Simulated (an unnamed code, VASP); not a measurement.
# One calculation of PtSe2, two programs

```
Pt Se
1.0
     3.61022    0.00000    0.00000
    -1.80511    3.12654    0.00000
     0.00000    0.00000   30.06206
Pt Se
1 2
Direct
  0.00000 0.00000 0.29938
  0.33333 0.66667 0.34493
  0.66667 0.33333 0.25383
```

Change from the starting cell: hydrostatic strain -2.5%.

Alike in both runs: task single point; functional PBE; k mesh 12 × 12 × 1; occupations fermi-dirac, width 0.02 eV; no spin polarisation.

|  | VASP | unnamed code |
| --- | --- | --- |
| version | VASP 6.6.1 | unnamed code |
| potentials or method | VASP PAW PBE potentials, release 64 (Pt, Se) | plane waves, PAW |
| plane-wave cutoff (eV) | 520 | 420 |
| valence electrons in the cell | 22 | 50 |

The unnamed code gave:

```
gap on the k mesh at the Fermi level (eV) : 1.24
rms of the force components (eV/Å)        : 0.105
```

Q: Which values does VASP return?

A: gap on the k mesh at the Fermi level (eV): 1.23; rms of the force components (eV/Å): 0.106.

Atom by atom the forces differ by 0.001 eV/Å (rms over components). VASP's potentials hold 22 valence electrons a cell and the unnamed code's 50, so a difference there can come from the potentials and not from the codes.

Spin-orbit coupling is off throughout.

Cost of the runs:

- unnamed code: 4.4 s of wall time on 4 threads of an Arm Neoverse V2, started by `dft run input.yaml --threads 4 --pin off --max-ram 5529MiB --backend cpu --events-out ev --progress --plain --runs-dir out`.

Each run was timed once on a shared host, so it is rough. A run may also have computed things that aren't shown. The unnamed code was a development build.
